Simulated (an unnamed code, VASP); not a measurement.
# ZrC: VASP beside the unnamed code

POSCAR

```
ZrC
1.0
    0.0000000000      2.3672211158      2.3672211158
    2.3672211158      0.0000000000      2.3672211158
    2.3672211158      2.3672211158      0.0000000000
Zr C
1 1
Direct
    0.5000000000      0.5000000000      0.5000000000
    0.0000000000      0.0000000000      0.0000000000
```

INCAR.step1

```
SYSTEM = ZrC
  PREC = Accurate
  ENCUT = 660
  ISMEAR = 0
  SIGMA = 0.05
  LREAL = .False.
  LASPH = .True.
  NELM = 120
  NBANDS = 15
  GGA = PE
  ALGO = Normal
  EDIFF = 1E-5
  LWAVE = .True.
  LCHARG = .False.
  GGA_COMPAT = .False.
```

The input INCAR.step2:

```
SYSTEM = ZrC
  PREC = Accurate
  ENCUT = 660
  EDIFF = 1E-6
  ISMEAR = 0
  SIGMA = 0.05
  LREAL = .False.
  LASPH = .True.
  NELM = 120
  ALGO = Normal
  ISIF = 2
  LWAVE = .False.
  LCHARG = .False.
  METAGGA = R2SCAN
  LMIXTAU = .True.
  IVDW = 13
  VDW_S6 = 1.0
  VDW_S8 = 0.6018749
  VDW_A1 = 0.51559235
  VDW_A2 = 5.77342911
  NBANDS = 15
  ISTART = 1
  GGA_COMPAT = .False.
```

File KPOINTS:

```
Automatic mesh
0
Gamma
  8 8 8
  0 0 0
```

Input for the unnamed code:

```yaml
crystal:
  lattice:
    - [0.0, 2.3672211158, 2.3672211158]
    - [2.3672211158, 0.0, 2.3672211158]
    - [2.3672211158, 2.3672211158, 0.0]
  atoms:
    - { symbol: Zr, position: [0.5, 0.5, 0.5] }
    - { symbol: C, position: [0.0, 0.0, 0.0] }
basis:
  ecutwfc: 500
  ecutrho_ratio: 4
kpoints:
  mp_grid: { grid: [8, 8, 8] }
hamiltonian:
  xc: r2scan
  dispersion: d4
scf:
  occupations: { method: gaussian, width: 0.05 }
output:
  forces: true
  stress: true
  eigenvalues: true
```

Alike in both runs: task single point; functional r2SCAN; dispersion D4; k mesh 8 × 8 × 8; occupations gaussian, width 0.05 eV; no spin polarisation.

|  | VASP | unnamed code |
| --- | --- | --- |
| version | VASP 6.6.1 | unnamed code |
| potentials or method | VASP PAW PBE potentials, release 64 (Zr_sv, C) | scalar-relativistic, plane waves, PAW |
| plane-wave cutoff (eV) | 660 | 500 |
| valence electrons in the cell | 16 | 16 |

```csv
,VASP,unnamed code,unnamed code less VASP
gap on the k mesh at the Fermi level (eV),none,none,-
pressure (GPa),-4.3,-4.4,-0.10
```

VASP's potentials were made for PBE, not for r2SCAN. A gap of «none» marks a metal or a gap that the smearing closes.

Run times:

|  | VASP | unnamed code |
| --- | --- | --- |
| wall time | not given | 0.66 s |
| run on | 1 core | 4 threads |
| processor | Intel Xeon 8259CL | Arm Neoverse V2 |
| launch command | `mpirun -np 1 vasp_std > vasp.out` | `dft run input.yaml --threads 4 --pin off --max-ram 8192MiB --backend cpu --events-out ev --progress --plain --runs-dir out` |

Each time is that of a single run on a host shared with other jobs, which can slow it. A run may also have computed things that aren't shown. The unnamed code was a development build. These times show the scale of the cost.
